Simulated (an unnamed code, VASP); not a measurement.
## TlCl in VASP and in the unnamed code

The input INCAR:

```
PREC     = Accurate       # precision mode
ENCUT    = 500            # plane-wave cutoff, eV
EDIFF    = 1E-6           # SCF threshold, eV
ISMEAR   = -1             # smearing method
SIGMA    = 0.02           # smearing width, eV
LREAL    = False          # projectors in reciprocal space
LASPH    = True           # aspherical terms in the spheres
NELM     = 120            # most SCF steps
ALGO     = Normal         # electronic algorithm
ISIF     = 2              # what is computed and relaxed
LWAVE    = False          # write WAVECAR
LCHARG   = False          # write CHGCAR
GGA      = PE             # functional
NBANDS   = 17             # bands
GGA_COMPAT= False
```

File KPOINTS:

```
regular mesh
0
Gamma
  6 6 6
```

Contents of POSCAR:

```
TlCl
1.0
    3.9000000000      0.0000000000      0.0000000000
    0.0000000000      3.9000000000      0.0000000000
    0.0000000000      0.0000000000      3.9000000000
Tl Cl
1 1
Direct
    0.0000000000      0.0000000000      0.0000000000
    0.5000000000      0.5000000000      0.5000000000
```

Input for the unnamed code:

```yaml
crystal:
  lattice:
    - [3.9, 0, 0]
    - [0, 3.9, 0]
    - [0, 0, 3.9]
  atoms:
    - { symbol: Tl, position: [0, 0, 0] }
    - { symbol: Cl, position: [0.5, 0.5, 0.5] }
kpoints:
  mp_grid: { grid: [6, 6, 6] }
hamiltonian:
  xc: pbe
  pseudopotentials:
    kind: all_electron
    relativity: scalar
    datasets: crystal
    dataset_attempts: all
    nuclear_model: point
scf:
  occupations: { method: fermi_dirac, width: 0.02 }
  convergence: { dr2_threshold: "1e-9 eV" }
  max_iter: 300
output:
  forces: true
  stress: true
  eigenvalues: true
```

Alike in both runs: task single point; functional PBE; k mesh 6 × 6 × 6; occupations fermi-dirac, width 0.02 eV; no spin polarisation.

|  | VASP | unnamed code |
| --- | --- | --- |
| version | VASP 6.6.1 | unnamed-code development build |
| potentials or method | VASP PAW PBE potentials, release 64 (Tl_d, Cl), cutoff 500 eV | plane waves, all-electron PAW datasets generated for the crystal |

|  | VASP | unnamed code | unnamed code less VASP |
| --- | --- | --- | --- |
| gap on the k mesh at the Fermi level (eV) | 2.20 | 2.20 | -0.001 |

The unnamed code ran all-electron here, and VASP with PAW potentials.

Neither program's run includes spin-orbit coupling.

Command: `mpirun -np 1 vasp_std > vasp.out`.
